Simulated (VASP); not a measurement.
MoS2: single point with PBEsol

MoS2:

```
CELL_PARAMETERS angstrom
3.19112 0.00000 0.00000
-1.59556 2.76359 0.00000
0.00000 0.00000 12.76821
ATOMIC_POSITIONS crystal
Mo 0.33333 0.66667 0.25000
Mo 0.66667 0.33333 0.75000
S 0.33333 0.66667 0.62599
S 0.66667 0.33333 0.12599
S 0.33333 0.66667 0.87401
S 0.66667 0.33333 0.37401
```

- Program: VASP 6.6.1
- Task: single point
- Functional: PBEsol
- Potentials or basis: VASP PAW PBE potentials, release 64 (Mo_sv, S)
- Cutoff: 520 eV
- k mesh: 12 × 12 × 4
- Occupations: methfessel-paxton, width 0.151 eV
- Spin: no spin polarisation

| Quantity | Value |
| --- | --- |
| Pressure | -6.5 GPa |
| Largest force | 0.734 eV/Å |
| Band gap on the k mesh | 1.01 eV (least direct gap 1.64 eV) |

Forces in eV/Å, atoms in the order of the input:
```
Mo   0.000  0.000  0.000
Mo   0.000  0.000  0.000
S    0.000  0.000  0.734
S    0.000  0.000  0.734
S    0.000  0.000 -0.734
S    0.000  0.000 -0.734
```

Stress tensor (GPa, compression positive):
```
-6.27  0.00  0.00
 0.00 -6.27  0.00
 0.00  0.00 -6.90
```

Levels at points of the mesh, in eV from the valence-band top:
| k point | band 22 | band 23 | band 24 | band 25 | band 26 | band 27 | band 28 | band 29 | band 30 | band 31 |
| --- | --- | --- | --- | --- | --- | --- | --- | --- | --- | --- |
| (0.00, 0.00, 0.00) | -1.91 | -1.91 | -1.27 | -0.98 | 0.00 | 2.21 | 2.21 | 2.23 | 2.23 | 2.37 |
| (0.50, 0.00, 0.00) | -2.35 | -1.50 | -1.36 | -1.22 | -1.13 | 1.71 | 1.74 | 2.10 | 2.32 | 2.92 |
| (0.00, 0.00, 0.50) | -1.93 | -1.93 | -1.93 | -0.26 | -0.26 | 2.21 | 2.21 | 2.21 | 2.21 | 2.43 |
| (0.50, 0.00, 0.50) | -2.45 | -1.43 | -1.43 | -1.17 | -1.17 | 1.73 | 1.73 | 2.21 | 2.21 | 3.25 |

Run time: 5.2 min on 1 thread of Intel Xeon 8259CL (shared host), peak memory 0.3 GiB.

Caveat: the cell stands under tension; the PAW data sets were made with another functional, which shifts forces and pressure a little; this functional lacks dispersion, which binds layers or chains, so the pressure and a relaxed spacing across them are unreliable. Expect the measured gap to be larger: semilocal functionals such as PBEsol lack the derivative discontinuity.
